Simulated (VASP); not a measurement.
Set up this calculation in VASP 6.6.1, as the native input.

* Task: electric field gradients
* Functional: PBE
* Potentials or basis: VASP PAW PBE potentials, release 64 (Ge_d, Se)
* Cutoff: 410 eV
* k mesh: 4 × 11 × 10
* Occupations: fermi-dirac, width 0.02 eV
* Spin: no spin polarisation
* Dipole correction: no
* Further INCAR settings: ALGO = Normal; EDIFF = 1e-08; NBANDS = 50

The structure of GeSe lies in POSCAR:

```
GeSe
1.0
   10.8200000000      0.0000000000      0.0000000000
    0.0000000000      3.8500000000      0.0000000000
    0.0000000000      0.0000000000      4.4000000000
Ge Se
4 4
Direct
    0.1210000000      0.2500000000      0.1110000000
    0.8790000000      0.7500000000      0.8890000000
    0.3790000000      0.7500000000      0.6110000000
    0.6210000000      0.2500000000      0.3890000000
    0.8540000000      0.2500000000      0.5000000000
    0.1460000000      0.7500000000      0.5000000000
    0.6460000000      0.7500000000      0.0000000000
    0.3540000000      0.2500000000      0.0000000000
```

These files were run (other wordings do the same):

INCAR

```
SYSTEM = GeSe
  PREC = Accurate
  ENCUT = 410
  EDIFF = 1E-8
  ISMEAR = -1
  SIGMA = 0.02
  LREAL = .FALSE.
  LASPH = .TRUE.
  NELM = 120
  ALGO = Normal
  ISIF = 2
  LWAVE = .FALSE.
  LCHARG = .FALSE.
  GGA = PE
  LEFG = .TRUE.
  NBANDS = 50
  GGA_COMPAT = .FALSE.
```

KPOINTS

```
regular mesh
0
G
  4 11 10
  0 0 0
```

Potentials or basis: VASP PAW PBE potentials, release 64 (Ge_d, Se).

Command:

```bash
$ cat potpaw_PBE.64/Ge_d/POTCAR potpaw_PBE.64/Se/POTCAR > POTCAR
$ mpirun -np 1 vasp_std > vasp.out
```

It gave:

```yaml
Pressure: 2.0 GPa
Largest_force: 0.096 eV/Å
Band_gap_on_the_k_mesh: 0.72 eV (least direct gap 0.86 eV)
Largest_electric_field_gradient_by_atom: Ge -58.9; Se -87.5 V/Å²
```

Caveat: without QUAD_EFG the Cq values of the log hold for a quadrupole moment of 1 mb, not for the nuclei.

Wall time 11 min on 1 thread of Oxide Virtual Turin-like Processor, with other jobs on the host, peak memory 0.56 GiB.
